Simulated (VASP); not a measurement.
# Al15N15O (a cell with a defect) in VASP: further runs

Runs on Al15N15O (a cell with a defect). Level: PBE. Tasks: single point.

Everything below comes from runs of VASP 6.6.1. Logs are shortened: lines on timing, memory, paths and dates and some standing lists are left out, and cuts for length are marked.

## Step 1: The cell of the first run

The cell holds a defect, 31 atoms: a = 6.260 Å, b = 6.260 Å, c = 10.035 Å, α = 90.00°, β = 90.00°, γ = 120.00°.

## Step 2: Single point, PBE

INCAR

```
PREC     = Accurate       # precision mode
ENCUT    = 520            # plane-wave cutoff, eV
EDIFF    = 1E-6           # SCF threshold, eV
ISMEAR   = 0              # smearing method
SIGMA    = 0.01           # smearing width, eV
LREAL    = Auto         
LASPH    = True           # aspherical terms in the spheres
NELM     = 60             # most SCF steps
ALGO     = Normal         # electronic algorithm
ISIF     = 2              # what is computed and relaxed
LWAVE    = False          # write WAVECAR
LCHARG   = False          # write CHGCAR
GGA      = PE             # functional
NELECT   = 128.0        
NBANDS   = 84             # bands
```

KPOINTS

```
Automatic mesh
0
Gamma
  1 1 1
  0.25 0.25 0.25
```

POSCAR

```
Al15N15O
1.0
    6.2595139102      0.0000000601      0.0000000000
   -3.1297570100      5.4208980298      0.0000000000
    0.0000000000      0.0000000000     10.0348065900
Al O N
15 1 15
Direct
    0.3327612402      0.1672482169      0.2522982703
    0.3303288376      0.1697257775      0.7487824117
    0.1660809004      0.3339120823      0.9925718447
    0.3325547866      0.6629680207      0.2579225529
    0.1695057152      0.8266769205      0.4968209826
    0.3297315887      0.6611231813      0.7451987401
    0.1670790711      0.8338330675      1.0017325290
    0.8370106211      0.1674334394      0.2578940604
    0.6735378787      0.3305784373      0.4968143613
    0.8388368732      0.1702048637      0.7451925827
    0.6662140774      0.3329794364      1.0017141880
    0.8323011523      0.6676377832      0.2514965431
    0.6613058317      0.8386522574      0.4973345845
    0.8321258194      0.6679878835      0.7469265650
    0.6650223435      0.8349857018      1.0000847339
    0.3453949060      0.1548398085      0.4332520064
    0.1691420850      0.3308664745      0.1864542298
    0.3348795742      0.1651439162      0.9421638693
    0.1680864469      0.3318418247      0.7127690955
    0.3409022006      0.6843485618      0.4376688130
    0.1660287252      0.8316956042      0.1905772851
    0.3330736059      0.6737681213      0.9408973766
    0.1677324972      0.8351462305      0.6881178327
    0.8156531603      0.1589824775      0.4376460909
    0.6681731735      0.3338043693      0.1905539087
    0.8262019514      0.1668896514      0.9408794559
    0.6650237350      0.3323333013      0.6881336214
    0.8311474805      0.6688554482      0.4398303390
    0.6685159034      0.8313700299      0.1877971270
    0.8319164071      0.6681004168      0.9389220880
    0.6670647407      0.8327333645      0.6919342205
```

Potentials or basis: VASP PAW PBE potentials, release 64 (Al, O, N).

On the command line:

```console
$ cat potpaw_PBE.64/Al/POTCAR potpaw_PBE.64/O/POTCAR potpaw_PBE.64/N/POTCAR > POTCAR
$ mpirun -np 1 vasp_std > vasp.out
```

OUTCAR:

```text
PREC = Accurate
   ENCUT = 520
   EDIFF = 1E-6
   ISMEAR = 0
   LREAL = Auto
   LASPH = True
   NELM = 60
   ISIF = 2
   GGA = PE
   NELECT = 128.0

 ion  position               nearest neighbor table
   1  0.333  0.167  0.252-  16 1.82  17 1.89  25 1.92  21 1.92   5 3.07   9 3.07   7 3.10  11 3.10
                             4 3.10   8 3.10  12 3.13  12 3.13   8 3.16   4 3.16   3 3.17
   2  0.330  0.170  0.749-  19 1.80  23 1.91  27 1.91  18 1.94   3 3.03   6 3.08  10 3.08  11 3.12
                             7 3.12  14 3.13  14 3.13   5 3.14   9 3.14  10 3.18   6 3.18
   3  0.166  0.334  0.993-  18 1.90  22 1.91  26 1.91  17 1.95   2 3.03   6 3.05  10 3.05  11 3.13
                             7 3.13  15 3.13  15 3.13   7 3.13  11 3.13   1 3.17   8 3.20   4 3.21
   4  0.333  0.663  0.258-  20 1.81  17 1.94  21 1.94  29 1.95   5 2.98  13 2.99   8 3.10   1 3.10
                            12 3.11  12 3.15   7 3.15  15 3.15   1 3.16   8 3.16   3 3.21
   5  0.170  0.827  0.497-  20 1.80  16 1.89  23 1.92  28 1.92   4 2.98  13 3.04   6 3.05  12 3.07
                             1 3.07   9 3.10  14 3.11   2 3.14   9 3.15  13 3.22
   6  0.330  0.661  0.745-  19 1.81  31 1.91  23 1.91  22 1.97   3 3.05   5 3.05  13 3.07  10 3.07
                             2 3.08  14 3.12  14 3.14  15 3.14   7 3.15   2 3.18  10 3.19
   7  0.167  0.834  0.002-  22 1.87  18 1.89  21 1.90  30 1.92  12 3.09   1 3.10  15 3.11   2 3.12
                            11 3.12   3 3.13   3 3.13  11 3.14  14 3.14  15 3.15   6 3.15   4 3.15
   8  0.837  0.167  0.258-  24 1.81  17 1.94  25 1.94  29 1.95   9 2.98  13 2.99   4 3.10   1 3.10
                            12 3.11  12 3.15  11 3.15  15 3.15   1 3.16   4 3.16   3 3.20
   9  0.674  0.331  0.497-  24 1.80  16 1.89  27 1.92  28 1.92   8 2.98  13 3.04  10 3.05  12 3.07
[... 15 lines left out ...]
  18  0.335  0.165  0.942-   7 1.89  11 1.89   3 1.90   2 1.94
  19  0.168  0.332  0.713-   2 1.80  10 1.81   6 1.81
  20  0.341  0.684  0.438-   5 1.80   4 1.81  13 1.84
  21  0.166  0.832  0.191-   7 1.90  12 1.91   1 1.92   4 1.94
  22  0.333  0.674  0.941-   7 1.87  15 1.90   3 1.91   6 1.97
  23  0.168  0.835  0.688-   6 1.91  14 1.91   2 1.91   5 1.92
  24  0.816  0.159  0.438-   9 1.80   8 1.81  13 1.84
  25  0.668  0.334  0.191-  11 1.90  12 1.91   1 1.92   8 1.94
  26  0.826  0.167  0.941-  11 1.87  15 1.90   3 1.91  10 1.96
  27  0.665  0.332  0.688-  10 1.91  14 1.91   2 1.91   9 1.92
  28  0.831  0.669  0.440-  12 1.89   9 1.92   5 1.92  13 1.93
  29  0.669  0.831  0.188-  15 1.88  12 1.89   4 1.95   8 1.95
  30  0.832  0.668  0.939-  15 1.91  11 1.92   7 1.92  14 1.93
  31  0.667  0.833  0.692-  14 1.87   6 1.91  10 1.91  13 1.95

  LATTYP: Found a hexagonal cell.
 ALAT       =     6.2595139102
 C/A-ratio  =     1.6031287308

  Lattice vectors:

 A1 = (   6.2595139102,   0.0000000601,   0.0000000000)
 A2 = (  -3.1297570100,   5.4208980298,   0.0000000000)
 A3 = (   0.0000000000,   0.0000000000,  10.0348065900)

Analysis of symmetry for initial positions (statically):
=====================================================================
 Subroutine PRICEL returns:
 Original cell was already a primitive cell.

 Routine SETGRP: Setting up the symmetry group for a
 hexagonal supercell.

 Subroutine GETGRP returns: Found  1 space group operations
 (whereof  1 operations were pure point group operations)
 out of a pool of 24 trial point group operations.

The static configuration has the point symmetry C_1 .

Analysis of symmetry for dynamics (positions and initial velocities):
=====================================================================
 Subroutine PRICEL returns:
 Original cell was already a primitive cell.

 Routine SETGRP: Setting up the symmetry group for a
 hexagonal supercell.

 Subroutine GETGRP returns: Found  1 space group operations
 (whereof  1 operations were pure point group operations)
 out of a pool of 24 trial point group operations.

The dynamic configuration has the point symmetry C_1 .

 Subroutine INISYM returns: Found  1 space group operations
 (whereof  1 operations are pure point group operations),
 and found     1 'primitive' translations

----------------------------------------------------------------------------------------

                                     Primitive cell

  volume of cell :     340.5029

  direct lattice vectors                    reciprocal lattice vectors
     6.259513910  0.000000060  0.000000000     0.159756813  0.092235641  0.000000000
    -3.129757010  5.420898030  0.000000000    -0.000000002  0.184471279  0.000000000
     0.000000000  0.000000000 10.034806590     0.000000000  0.000000000  0.099653141

  length of vectors
[... 77 lines left out ...]
 Generating k-lattice:

  Cartesian coordinates                     Fractional coordinates (reciprocal lattice)
     0.159756813  0.092235641  0.000000000     1.000000000 -0.000000000  0.000000000
    -0.000000002  0.184471279  0.000000000     0.000000000  1.000000000  0.000000000
     0.000000000  0.000000000  0.099653141     0.000000000  0.000000000  1.000000000

  Length of vectors
     0.184471279  0.184471279  0.099653141

  Shift w.r.t. Gamma in fractional coordinates (k-lattice)
     0.250000000  0.250000000  0.250000000

 Subroutine IBZKPT returns following result:
 ===========================================

 Found      6 irreducible k-points:

 Following reciprocal coordinates:
            Coordinates               Weight
  0.250000  0.250000  0.250000      2.000000
 -0.250000  0.500000  0.250000      2.000000
  0.500000  0.250000  0.250000      2.000000
 -0.250000 -0.250000  0.250000      2.000000
  0.250000  0.500000  0.250000      2.000000
  0.500000 -0.250000  0.250000      2.000000
   k-points           NKPTS =      6   k-points in BZ     NKDIM =      6   number of bands    NBANDS=     84
   number of dos      NEDOS =    301   number of ions     NIONS =     31
   total plane-waves  NPLWV = 184320
   dimension x,y,z NGX =    48 NGY =   48 NGZ =   80
   dimension x,y,z NGXF=    96 NGYF=   96 NGZF=  160
   ions per type =              15   1  15
   NGX,Y,Z   is equivalent  to a cutoff of  12.75, 12.75, 13.25 a.u.
   NGXF,Y,Z  is equivalent  to a cutoff of  25.50, 25.50, 26.51 a.u.
 SYSTEM =  unknown system
   PREC   = accura    normal or accurate (medium, high low for compatibility)
   ISTART =      0    job   : 0-new  1-cont  2-samecut
   ICHARG =      2    charge: 1-file 2-atom 10-const
   ISPIN  =      1    spin polarized calculation?
   LNONCOLLINEAR =      F non collinear calculations
   LSORBIT =      F    spin-orbit coupling
   LASPH  =      T    aspherical Exc in radial PAW
   ENCUT  =  520.0 eV  38.22 Ry    6.18 a.u.  11.64 11.64 18.66*2*pi/ulx,y,z
   NELM   =     60;   NELMIN=  2; NELMDL= -5     # of ELM steps
   EDIFF  = 0.1E-05   stopping-criterion for ELM
   LREAL  =      T    real-space projection
   EDIFFG = 0.1E-04   stopping-criterion for IOM
   NSW    =      0    number of steps for IOM
   IBRION =     -1    ionic relax: 0-MD 1-quasi-New 2-CG
   NFREE  =      0    steps in history (QN), initial steepest desc. (CG)
   ISIF   =      2    stress and relaxation
   ISYM   =      2    0-nonsym 1-usesym 2-fastsym
   POTIM  = 0.5000    time-step for ionic-motion
   TEBEG  =    0.0;   TEEND  =   0.0 temperature during run
   PSTRESS=    0.0 pullay stress
   NELECT =     128.0000    total number of electrons
   NUPDOWN=      -1.0000    fix difference up-down
   EMIN   =  10.00;   EMAX   =-10.00  energy-range for DOS
   EFERMI =   0.00;   METHOD = LEGACY
   ISMEAR =     0;   SIGMA  =   0.01  broadening in eV -4-tet -1-fermi 0-gaus
   EFERMI_NEDOS =   21; number of points for ismear=-14 and -15
   IALGO  =     38    algorithm
   IMIX   =      4    mixing-type and parameters
     AMIX     =   0.40;   BMIX     =  1.00
     AMIX_MAG =   1.60;   BMIX_MAG =  1.00
  volume/ion in A,a.u.               =      10.98        74.12
  Fermi-wavevector in a.u.,A,eV,Ry     =   1.181511  2.232733 18.993310  1.395969
  Thomas-Fermi vector in A             =   2.317783
   LORBIT       =      0    0 simple, 1 ext, 2 COOP (PROOUT), +10 PAW based schemes
   GGA     = PE    functional components
   LHFCALC =     F    Hartree Fock is set to
   AEXX    =    0.0000 exact exchange contribution
   IVDW    =     0    specifies the selected vdW correction
   LEPSILON=     F    determine dielectric tensor
   LRPA    =     F    only Hartree local field effects (RPA)
 non-spin polarized calculation
 Gauss-broadening in eV      SIGMA  =   0.01
  energy-cutoff  :      520.00
  volume of cell :      340.50
 maximum number of plane-waves:      9148
 NGX is ok and might be reduce to    48

 number of electron     127.9999996 magnetization

 Free energy of the ion-electron system (eV)
  ---------------------------------------------------
  ext. energy  EPLUGINS =         0.00000000
  ---------------------------------------------------
  free energy    TOTEN  =      -216.83167241 eV

  energy without entropy =     -216.83167241  energy(sigma->0) =     -216.83167241

 E-fermi :   6.9534     XC(G=0): -10.7047

 val. band max:        6.8261015598   @ k =   0.2500   0.5000   0.2500
 cond. band min:      10.7813260915   @ k =   0.5000  -0.2500   0.2500
 fundamental gap:      3.9552245317
 Fermi energy:         6.9533959735

 k-point     1 :       0.2500    0.2500    0.2500
  band No.  band energies     occupation
      1     -12.3221      2.00000
      2      -9.2564      2.00000
      3      -8.7582      2.00000
      4      -8.6499      2.00000
      5      -8.5316      2.00000
      6      -8.2554      2.00000
[... 463 lines left out ...]
     75      12.5169      0.00000
     76      12.7032      0.00000
 [bands above 76 left out]

------------------------ aborting loop because EDIFF is reached ----------------------------------------

  FORCE on cell =-STRESS in cart. coord.  units (eV):
  Direction    XX          YY          ZZ          XY          YZ          ZX
  --------------------------------------------------------------------------------------
  -------------------------------------------------------------------------------------
  Total       17.2309645     15.0561731     22.8462303     -1.8675760      0.0938193     -0.1810314
  in kB       81.0773070     70.8442044    107.4989633     -8.7875541      0.4414505     -0.8518119
  external PRESSURE =      86.4734916 kB  Pullay stress =       0.0000000 kB

 VOLUME and BASIS-vectors are now :
 -----------------------------------------------------------------------------
  energy-cutoff  :      520.00
  volume of cell :      340.50
      direct lattice vectors                 reciprocal lattice vectors
     6.259513910  0.000000060  0.000000000     0.159756813  0.092235641  0.000000000
    -3.129757010  5.420898030  0.000000000    -0.000000002  0.184471279  0.000000000
     0.000000000  0.000000000 10.034806590     0.000000000  0.000000000  0.099653141

 POSITION                                       TOTAL-FORCE (eV/Angst)
 -----------------------------------------------------------------------------------
      1.55948      0.90664      2.53176         0.077313     -0.049071      0.017533
      1.53650      0.92007      7.51389         0.155072     -0.085587      0.011363
     -0.00548      1.81010      9.96027        -0.128059      0.073326     -0.009248
      0.00670      3.59388      2.58820         0.125066     -0.053109     -0.013714
     -1.52627      4.48133      4.98550        -0.101962      0.091641      0.012937
     -0.00520      3.58388      7.47793         0.113119     -0.076945     -0.010855
[... 23 lines left out ...]
      3.11640      3.62170      9.42190         0.175249     -0.098854     -0.005544
      1.56925      4.51416      6.94343        -0.195513      0.124037     -0.131617
 -----------------------------------------------------------------------------------
    total drift:                                0.000017      0.000153     -0.008575

  FREE ENERGIE OF THE ION-ELECTRON SYSTEM (eV)
  ---------------------------------------------------
  free  energy   TOTEN  =      -216.8316724079 eV

  energy  without entropy=     -216.8316724079  energy(sigma->0) =     -216.83167241
```

Wall time 2.3 min (1 thread of Intel Xeon 6975P-C (Granite Rapids), shared host); peak memory 0.47 GiB.

What came out:

* Free energy: -216.8317 eV
* Largest force: 0.284 eV/Å

Forces on the atoms (eV/Å):
```
Al   0.077 -0.049  0.018
Al   0.155 -0.086  0.011
Al  -0.128  0.073 -0.009
Al   0.125 -0.053 -0.014
Al  -0.102  0.092  0.013
Al   0.113 -0.077 -0.011
Al  -0.120  0.083  0.000
Al   0.111 -0.087 -0.013
Al  -0.130  0.040  0.017
Al   0.123 -0.065 -0.010
Al  -0.133  0.057 -0.001
Al   0.087 -0.052  0.026
Al  -0.070  0.036  0.015
Al   0.160 -0.096  0.005
Al  -0.123  0.068  0.019
O    0.147 -0.091  0.016
N   -0.199  0.112  0.028
N    0.197 -0.113  0.044
N   -0.243  0.144 -0.027
N    0.123 -0.092 -0.016
N   -0.144  0.103 -0.029
N    0.205 -0.110 -0.027
N   -0.168  0.088  0.088
N    0.140 -0.054 -0.017
N   -0.156  0.085 -0.027
N    0.199 -0.121 -0.024
N   -0.170  0.100  0.086
N    0.103 -0.056 -0.018
N   -0.158  0.095 -0.005
N    0.175 -0.099 -0.006
N   -0.196  0.124 -0.132
```

Caveat: the k points lie up to 0.58 Å⁻¹ apart; the cell carries a net charge on a neutralising background, which shifts energy and pressure; the cell is charged against a uniform background, so pressure and absolute levels hang on convention.

[end of part 1 of 2]
